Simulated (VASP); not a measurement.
# InSb (Pmm2) in VASP: further runs

The runs below take InSb through single point, with PBE.

All numbers are computed with VASP 6.6.1; they aren't measurements. Logs are shortened: lines on timing, memory, paths and dates and some standing lists are left out, and cuts for length are marked.

### 1 The cell of the first run

The typed cell holds 2 atoms: a = 2.936 Å, b = 5.922 Å, c = 3.168 Å, α = 90.00°, β = 90.00°, γ = 90.00°.

### 2 Single point, PBE (strain -0.050 along x and y, +0.025 along z)

Input file INCAR:

```
SYSTEM = InSb
PREC = Accurate
ENCUT = 520
EDIFF = 1E-6
ISMEAR = 0
SIGMA = 0.15
LREAL = .FALSE.
LASPH = .TRUE.
NELM = 100
ALGO = Normal
ISIF = 2
LWAVE = .FALSE.
LCHARG = .FALSE.
GGA = PE
NBANDS = 16
```

Input file KPOINTS:

```
Automatic mesh
0
G
  20 10 20
  0 0 0
```

Input file POSCAR:

```
InSb
1.0
    2.9364731795      0.0000000000      0.0000000000
    0.0000000000      5.9221348778      0.0000000000
    0.0000000000      0.0000000000      3.1680175856
In Sb
1 1
Direct
    0.0000000000      0.0000000000      0.1245711321
    0.0000000000      0.5000000000      0.1254288679
```

Potentials or basis: VASP PAW PBE potentials, release 64 (In_d, Sb).

Started as:

```
$ cat potpaw_PBE.64/In_d/POTCAR potpaw_PBE.64/Sb/POTCAR > POTCAR
$ mpirun -np 1 vasp_std > vasp.out
```

OUTCAR:

```text
SYSTEM = InSb
   PREC = Accurate
   ENCUT = 520
   EDIFF = 1E-6
   ISMEAR = 0
   LREAL = .FALSE.
   LASPH = .TRUE.
   NELM = 100
   ISIF = 2
   GGA = PE

 ion  position               nearest neighbor table
   1  0.000  0.000  0.125-   2 2.96   2 2.96
   2  0.000  0.500  0.125-   1 2.96   1 2.96

  LATTYP: Found a simple orthorhombic cell.
 ALAT       =     2.9364731795
 B/A-ratio  =     1.0788511905
 C/A-ratio  =     2.0167508830

  Lattice vectors:

 A1 = (  -2.9364731795,   0.0000000000,   0.0000000000)
 A2 = (   0.0000000000,   0.0000000000,   3.1680175856)
 A3 = (   0.0000000000,   5.9221348778,   0.0000000000)

Analysis of symmetry for initial positions (statically):
=====================================================================
 Subroutine PRICEL returns:
 Original cell was already a primitive cell.

 Routine SETGRP: Setting up the symmetry group for a
 simple orthorhombic supercell.

 Subroutine GETGRP returns: Found  4 space group operations
 (whereof  4 operations were pure point group operations)
 out of a pool of  8 trial point group operations.

The static configuration has the point symmetry C_2v.

Analysis of symmetry for dynamics (positions and initial velocities):
=====================================================================
 Subroutine PRICEL returns:
 Original cell was already a primitive cell.

 Routine SETGRP: Setting up the symmetry group for a
 simple orthorhombic supercell.

 Subroutine GETGRP returns: Found  4 space group operations
 (whereof  4 operations were pure point group operations)
 out of a pool of  8 trial point group operations.

The dynamic configuration has the point symmetry C_2v.

 Subroutine INISYM returns: Found  4 space group operations
 (whereof  4 operations are pure point group operations),
 and found     1 'primitive' translations

----------------------------------------------------------------------------------------

                                     Primitive cell

  volume of cell :      55.0924

  direct lattice vectors                    reciprocal lattice vectors
     2.936473180  0.000000000  0.000000000     0.340544571  0.000000000  0.000000000
     0.000000000  5.922134878  0.000000000     0.000000000  0.168858025  0.000000000
     0.000000000  0.000000000  3.168017586     0.000000000  0.000000000  0.315654813

  length of vectors
     2.936473180  5.922134878  3.168017586     0.340544571  0.168858025  0.315654813

  position of ions in fractional coordinates (direct lattice)
     0.000000000  0.000000000  0.124571132
     0.000000000  0.500000000  0.125428868

  ion indices of the primitive-cell ions
   primitive index   ion index
                 1           1
                 2           2

----------------------------------------------------------------------------------------

 KPOINTS: Automatic mesh

Automatic generation of k-mesh.
 Grid dimensions read from file:
 generate k-points for:   20   10   20

 Generating k-lattice:

  Cartesian coordinates                     Fractional coordinates (reciprocal lattice)
     0.017027229  0.000000000  0.000000000     0.050000000  0.000000000  0.000000000
     0.000000000  0.016885803  0.000000000     0.000000000  0.100000000  0.000000000
     0.000000000  0.000000000  0.015782741     0.000000000  0.000000000  0.050000000

  Length of vectors
     0.017027229  0.016885803  0.015782741

  Shift w.r.t. Gamma in fractional coordinates (k-lattice)
     0.000000000  0.000000000  0.000000000

 Subroutine IBZKPT returns following result:
 ===========================================

 Found    726 irreducible k-points:

 Following reciprocal coordinates:
            Coordinates               Weight
  0.000000  0.000000  0.000000      1.000000
  0.050000  0.000000  0.000000      2.000000
  0.100000  0.000000  0.000000      2.000000
  0.150000  0.000000  0.000000      2.000000
  0.200000  0.000000  0.000000      2.000000
  0.250000  0.000000  0.000000      2.000000
[... 16 lines left out ...]
  0.000000  0.200000  0.000000      2.000000
  0.050000  0.200000  0.000000      4.000000
 [... further k-points ...]
   k-points           NKPTS =    726   k-points in BZ     NKDIM =    726   number of bands    NBANDS=     16
   number of dos      NEDOS =    301   number of ions     NIONS =      2
   total plane-waves  NPLWV =  27648
   dimension x,y,z NGX =    24 NGY =   48 NGZ =   24
   dimension x,y,z NGXF=    48 NGYF=   96 NGZF=   48
   ions per type =               1   1
   NGX,Y,Z   is equivalent  to a cutoff of  13.59, 13.47, 12.59 a.u.
   NGXF,Y,Z  is equivalent  to a cutoff of  27.17, 26.95, 25.19 a.u.
 SYSTEM =  InSb
   PREC   = accura    normal or accurate (medium, high low for compatibility)
   ISTART =      0    job   : 0-new  1-cont  2-samecut
   ICHARG =      2    charge: 1-file 2-atom 10-const
   ISPIN  =      1    spin polarized calculation?
   LNONCOLLINEAR =      F non collinear calculations
   LSORBIT =      F    spin-orbit coupling
   LASPH  =      T    aspherical Exc in radial PAW
   ENCUT  =  520.0 eV  38.22 Ry    6.18 a.u.   5.46 11.01  5.89*2*pi/ulx,y,z
   NELM   =    100;   NELMIN=  2; NELMDL= -5     # of ELM steps
   EDIFF  = 0.1E-05   stopping-criterion for ELM
   LREAL  =      F    real-space projection
[... 7 lines left out ...]
   TEBEG  =    0.0;   TEEND  =   0.0 temperature during run
   PSTRESS=    0.0 pullay stress
   NELECT =      18.0000    total number of electrons
   NUPDOWN=      -1.0000    fix difference up-down
   EMIN   =  10.00;   EMAX   =-10.00  energy-range for DOS
   EFERMI =   0.00;   METHOD = LEGACY
   ISMEAR =     0;   SIGMA  =   0.15  broadening in eV -4-tet -1-fermi 0-gaus
   EFERMI_NEDOS =   21; number of points for ismear=-14 and -15
   IALGO  =     38    algorithm
   IMIX   =      4    mixing-type and parameters
     AMIX     =   0.40;   BMIX     =  1.00
     AMIX_MAG =   1.60;   BMIX_MAG =  1.00
  volume/ion in A,a.u.               =      27.55       185.89
  Fermi-wavevector in a.u.,A,eV,Ry     =   1.127548  2.130757 17.297963  1.271364
  Thomas-Fermi vector in A             =   2.264235
   LORBIT       =      0    0 simple, 1 ext, 2 COOP (PROOUT), +10 PAW based schemes
   GGA     = PE    functional components
   LHFCALC =     F    Hartree Fock is set to
   AEXX    =    0.0000 exact exchange contribution
   IVDW    =     0    specifies the selected vdW correction
   LEPSILON=     F    determine dielectric tensor
   LRPA    =     F    only Hartree local field effects (RPA)
 non-spin polarized calculation
 Gauss-broadening in eV      SIGMA  =   0.15
  energy-cutoff  :      520.00
  volume of cell :       55.09
 maximum number of plane-waves:      1512
 NGX is ok and might be reduce to    24
   NGX = 11   NGY = 23   NGZ = 11

 number of electron      18.0000001 magnetization

 Free energy of the ion-electron system (eV)
  ---------------------------------------------------
  ext. energy  EPLUGINS =         0.00000000
  ---------------------------------------------------
  free energy    TOTEN  =        -6.46726758 eV

  energy without entropy =       -6.45556581  energy(sigma->0) =       -6.46141670

 E-fermi :   7.4005     XC(G=0):  -9.9444

 val. band max:        7.3990092820   @ k =   0.1500   0.5000   0.1000
 cond. band min:       7.4028787352   @ k =   0.0500   0.5000   0.2000
 fundamental gap:      0.0038694532
 Fermi energy:         7.4004636004

 k-point     1 :       0.0000    0.0000    0.0000
  band No.  band energies     occupation
      1      -7.6592      2.00000
      2      -7.4138      2.00000
      3      -7.0468      2.00000
      4      -6.9592      2.00000
      5      -6.8964      2.00000
      6      -4.4952      2.00000
[... 8 lines left out ...]
     15      17.8761      0.00000
     16      17.9901      0.00000

 k-point     2 :       0.0500    0.0000    0.0000
  band No.  band energies     occupation
      1      -7.6423      2.00000
      2      -7.4106      2.00000
      3      -7.0460      2.00000
      4      -6.9681      2.00000
      5      -6.9034      2.00000
      6      -4.4518      2.00000
[... 8 lines left out ...]
     15      17.2486      0.00000
     16      18.2536      0.00000

 k-point     3 :       0.1000    0.0000    0.0000
  band No.  band energies     occupation
      1      -7.5942      2.00000
      2      -7.4004      2.00000
      3      -7.0436      2.00000
      4      -6.9939      2.00000
      5      -6.9238      2.00000
      6      -4.3215      2.00000
[... 8 lines left out ...]
     15      17.2745      0.00000
     16      17.8056      0.00000

 k-point     4 :       0.1500    0.0000    0.0000
  band No.  band energies     occupation
      1      -7.5239      2.00000
      2      -7.3800      2.00000
      3      -7.0399      2.00000
      4      -7.0335      2.00000
      5      -6.9554      2.00000
      6      -4.1044      2.00000
[... 8 lines left out ...]
     15      16.5393      0.00000
     16      17.5294      0.00000
[... 324 lines left out ...]
 k-point    22 :       0.5000    0.1000    0.0000
  band No.  band energies     occupation
      1      -7.3537      2.00000
      2      -7.3045      2.00000
      3      -7.1758      2.00000
      4      -7.0134      2.00000
      5      -6.9036      2.00000
      6      -1.1539      2.00000
[... 8 lines left out ...]
     15      18.1598      0.00000
     16      18.7958      0.00000

 k-point    23 :       0.0000    0.2000    0.0000
  band No.  band energies     occupation
      1      -7.6585      2.00000
      2      -7.4011      2.00000
      3      -7.0474      2.00000
      4      -6.9596      2.00000
      5      -6.8964      2.00000
      6      -4.4435      2.00000
[... 8 lines left out ...]
     15      17.4317      0.00000
     16      17.7995      0.00000

 k-point    24 :       0.0500    0.2000    0.0000
  band No.  band energies     occupation
      1      -7.6417      2.00000
      2      -7.3980      2.00000
      3      -7.0465      2.00000
      4      -6.9686      2.00000
      5      -6.9034      2.00000
      6      -4.3998      2.00000
[... 8 lines left out ...]
     15      17.4013      0.00000
     16      17.8387      0.00000

 [... further k-points ...]

------------------------ aborting loop because EDIFF is reached ----------------------------------------

  FORCE on cell =-STRESS in cart. coord.  units (eV):
  Direction    XX          YY          ZZ          XY          YZ          ZX
  --------------------------------------------------------------------------------------
  -------------------------------------------------------------------------------------
  Total        2.5569839      2.2802801     -0.2157790      0.0000000      0.0000000      0.0000000
  in kB       74.3612473     66.3142512     -6.2752052      0.0000000      0.0000000      0.0000000
  external PRESSURE =      44.8000977 kB  Pullay stress =       0.0000000 kB

 VOLUME and BASIS-vectors are now :
 -----------------------------------------------------------------------------
  energy-cutoff  :      520.00
  volume of cell :       55.09
      direct lattice vectors                 reciprocal lattice vectors
     2.936473180  0.000000000  0.000000000     0.340544571  0.000000000  0.000000000
     0.000000000  5.922134878  0.000000000     0.000000000  0.168858025  0.000000000
     0.000000000  0.000000000  3.168017586     0.000000000  0.000000000  0.315654813

 POSITION                                       TOTAL-FORCE (eV/Angst)
 -----------------------------------------------------------------------------------
      0.00000      0.00000      0.39464         0.000000      0.000000     -0.000565
      0.00000      2.96107      0.39736         0.000000      0.000000      0.000565
 -----------------------------------------------------------------------------------
    total drift:                                0.000000      0.000000      0.000037

  FREE ENERGIE OF THE ION-ELECTRON SYSTEM (eV)
  ---------------------------------------------------
  free  energy   TOTEN  =        -6.4672675823 eV

  energy  without entropy=       -6.4555658099  energy(sigma->0) =       -6.46141670
```

Wall time 2.1 min (1 thread of Intel Xeon 6975P-C (Granite Rapids), shared host); peak memory 0.72 GiB.

Results:

```
Free energy            : -6.4673 eV
Pressure               : 4.5 GPa
Band gap on the k mesh : zero (band 9 reaches 10.74 eV, above the bottom of band 10 at 5.77 eV)
```

Levels at points of the mesh, in eV from the Fermi level:
```csv
k point,band 7,band 8,band 9,band 10,band 11,band 12
"(0.00, 0.00, 0.00)",-6.75,-4.92,3.08,5.37,6.20,7.17
"(0.50, 0.00, 0.00)",-5.37,-2.52,-2.19,-1.51,3.11,5.74
"(0.00, 0.50, 0.00)",-8.45,-0.47,0.53,3.34,5.63,6.91
"(0.50, 0.50, 0.00)",-5.02,-4.59,-2.52,2.73,3.92,5.99
"(0.00, 0.00, 0.50)",-5.22,-3.66,-2.95,-1.51,2.82,7.24
"(0.50, 0.00, 0.50)",-3.57,-2.54,-0.33,0.70,1.06,1.56
"(0.00, 0.50, 0.50)",-5.60,-4.82,-2.63,1.83,3.01,6.10
"(0.50, 0.50, 0.50)",-3.30,-2.23,-1.80,-0.18,0.58,3.00
```

Caveat: the cell differs from its parent crystal (strain -0.050 along x and y, +0.025 along z); spin-orbit coupling is left out, which moves the levels of the heavy elements.

### 3 Single point, PBE (strain +0.000 along x and y, -0.050 along z)

Input file INCAR:

```
PREC     = Accurate       # precision mode
ENCUT    = 520            # plane-wave cutoff, eV
EDIFF    = 1E-6           # SCF threshold, eV
ISMEAR   = 0              # smearing method
SIGMA    = 0.15           # smearing width, eV
LREAL    = False          # projectors in reciprocal space
LASPH    = True           # aspherical terms in the spheres
NELM     = 60             # most SCF steps
ALGO     = Normal         # electronic algorithm
ISIF     = 2              # what is computed and relaxed
LWAVE    = False          # write WAVECAR
LCHARG   = False          # write CHGCAR
GGA      = PE             # functional
NBANDS   = 16             # bands
```

Input file KPOINTS:

```
regular mesh
0
Gamma
  20 10 20
```

Input file POSCAR:

```
InSb
1.0
    3.0910243995      0.0000000000      0.0000000000
    0.0000000000      6.2338261872      0.0000000000
    0.0000000000      0.0000000000      2.9362114208
In Sb
1 1
Direct
    0.0000000000      0.0000000000      0.1245711321
    0.0000000000      0.5000000000      0.1254288679
```

Potentials or basis: VASP PAW PBE potentials, release 64 (In_d, Sb).

Started as:

```
$ cat potpaw_PBE.64/In_d/POTCAR potpaw_PBE.64/Sb/POTCAR > POTCAR
$ mpirun -np 1 vasp_std > vasp.out
```

OUTCAR:

```text
PREC = Accurate
   ENCUT = 520
   EDIFF = 1E-6
   ISMEAR = 0
   LREAL = False
   LASPH = True
   NELM = 60
   ISIF = 2
   GGA = PE

 ion  position               nearest neighbor table
   1  0.000  0.000  0.125-   2 3.12   2 3.12
   2  0.000  0.500  0.125-   1 3.12   1 3.12

  LATTYP: Found a simple orthorhombic cell.
 ALAT       =     2.9362114208
 B/A-ratio  =     1.0527254194
 C/A-ratio  =     2.1230849192

  Lattice vectors:

 A1 = (   0.0000000000,   0.0000000000,   2.9362114208)
 A2 = (   3.0910243995,   0.0000000000,   0.0000000000)
 A3 = (   0.0000000000,   6.2338261872,   0.0000000000)

Analysis of symmetry for initial positions (statically):
=====================================================================
 Subroutine PRICEL returns:
 Original cell was already a primitive cell.

 Routine SETGRP: Setting up the symmetry group for a
 simple orthorhombic supercell.

 Subroutine GETGRP returns: Found  4 space group operations
 (whereof  4 operations were pure point group operations)
 out of a pool of  8 trial point group operations.

The static configuration has the point symmetry C_2v.

Analysis of symmetry for dynamics (positions and initial velocities):
[... 160 lines left out ...]
 E-fermi :   7.1124     XC(G=0):  -9.8243

 val. band max:        7.1123949001   @ k =   0.3500   0.3000   0.0000
 cond. band min:       7.1127661395   @ k =   0.5000   0.2000   0.3500
 fundamental gap:      0.0003712395
 Fermi energy:         7.1124062316

 k-point     1 :       0.0000    0.0000    0.0000
  band No.  band energies     occupation
      1      -7.9680      2.00000
      2      -7.6857      2.00000
      3      -7.3096      2.00000
      4      -7.2451      2.00000
      5      -7.1667      2.00000
      6      -4.7675      2.00000
[... 433 lines left out ...]
      3      -7.3157      2.00000
      4      -7.2449      2.00000
      5      -7.1708      2.00000
      6      -4.6919      2.00000
[... 8 lines left out ...]
     15      17.0378      0.00000
     16      17.9640      0.00000

 [... further k-points ...]

------------------------ aborting loop because EDIFF is reached ----------------------------------------

  FORCE on cell =-STRESS in cart. coord.  units (eV):
  Direction    XX          YY          ZZ          XY          YZ          ZX
  --------------------------------------------------------------------------------------
  -------------------------------------------------------------------------------------
  Total        0.2810894      0.1885599      2.5050687      0.0000000      0.0000000      0.0000000
  in kB        7.9599558      5.3396833     70.9391154      0.0000000      0.0000000      0.0000000
  external PRESSURE =      28.0795848 kB  Pullay stress =       0.0000000 kB

 VOLUME and BASIS-vectors are now :
 -----------------------------------------------------------------------------
  energy-cutoff  :      520.00
  volume of cell :       56.58
      direct lattice vectors                 reciprocal lattice vectors
     3.091024400  0.000000000  0.000000000     0.323517343  0.000000000  0.000000000
     0.000000000  6.233826187  0.000000000     0.000000000  0.160415124  0.000000000
     0.000000000  0.000000000  2.936211421     0.000000000  0.000000000  0.340574930

 POSITION                                       TOTAL-FORCE (eV/Angst)
 -----------------------------------------------------------------------------------
      0.00000      0.00000      0.36577         0.000000      0.000000      0.000263
      0.00000      3.11691      0.36829         0.000000      0.000000     -0.000263
 -----------------------------------------------------------------------------------
    total drift:                                0.000000     -0.000000      0.000032

  FREE ENERGIE OF THE ION-ELECTRON SYSTEM (eV)
  ---------------------------------------------------
  free  energy   TOTEN  =        -6.5267940920 eV

  energy  without entropy=       -6.5155956407  energy(sigma->0) =       -6.52119487
```

stdout:

```text
POSCAR found type information on POSCAR InSb
 POSCAR found :  2 types and       2 ions
 scaLAPACK will be used
 LDA part: xc-table for (Slater+PW92), standard interpolation
 POSCAR, INCAR and KPOINTS ok, starting setup
 FFT: planning ... GRIDC
 FFT: planning ... GRID_SOFT
 FFT: planning ... GRID
 WAVECAR not read
 entering main loop
```

It took 2.1 min on 1 thread of Intel Xeon 6975P-C (Granite Rapids), shared host; peak memory 0.74 GiB.

Results:

- Free energy: -6.5268 eV
- Pressure: 2.8 GPa
- Band gap on the k mesh: zero (band 9 reaches 10.96 eV, above the bottom of band 10 at 5.20 eV)

Caveat: the cell differs from its parent crystal (strain +0.000 along x and y, -0.050 along z); spin-orbit coupling is left out, which moves the levels of the heavy elements.

(Part 1 of 2 ends here.)
